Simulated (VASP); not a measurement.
GaN:

```
Ga N
1.0
     0.00000    2.10852    2.10852
     2.10852    0.00000    2.10852
     2.10852    2.10852    0.00000
Ga N
1 1
Direct
  0.00000 0.00000 0.00000
  0.50000 0.50000 0.50000
```

Base run:

* Program: VASP 6.6.1
* Functional: PBE
* Potentials or basis: VASP PAW PBE potentials, release 64 (Ga_d, N)
* Cutoff: 600 eV
* k mesh: 10 × 10 × 10
* Occupations: gaussian, width 0.01 eV
* Spin: no spin polarisation

Its results: band gap on the k mesh 0.66 eV, indirect (least direct gap 2.83 eV); pressure 8.9 GPa.

Task: The run is repeated on the same cell with these changes: functional from PBE to r2SCAN; cutoff from 600 eV to 660 eV; k mesh from 10 × 10 × 10 to 4 × 4 × 4. What comes out?

Result: Band gap on the k mesh 1.26 eV, indirect (least direct gap 3.38 eV); pressure 0.7 GPa.

Several settings changed at once, so the effect can't be laid on one alone.

Caveats: some runs use coarse meshes; the PAW data sets were made with another functional, which shifts forces and pressure a little (some runs).

A k mesh can miss the band edges.

Wall-clock times with 2 atoms in the input: PBE single point, 12 s; r2SCAN single point, 22 s. They ran on one MPI rank of AMD EPYC 7R13 (Zen 3). Launch command: `mpirun -np 1 vasp_std > vasp.out`. The times give a sense of scale, and aren't a controlled comparison. The hosts were shared, so the times are rough.
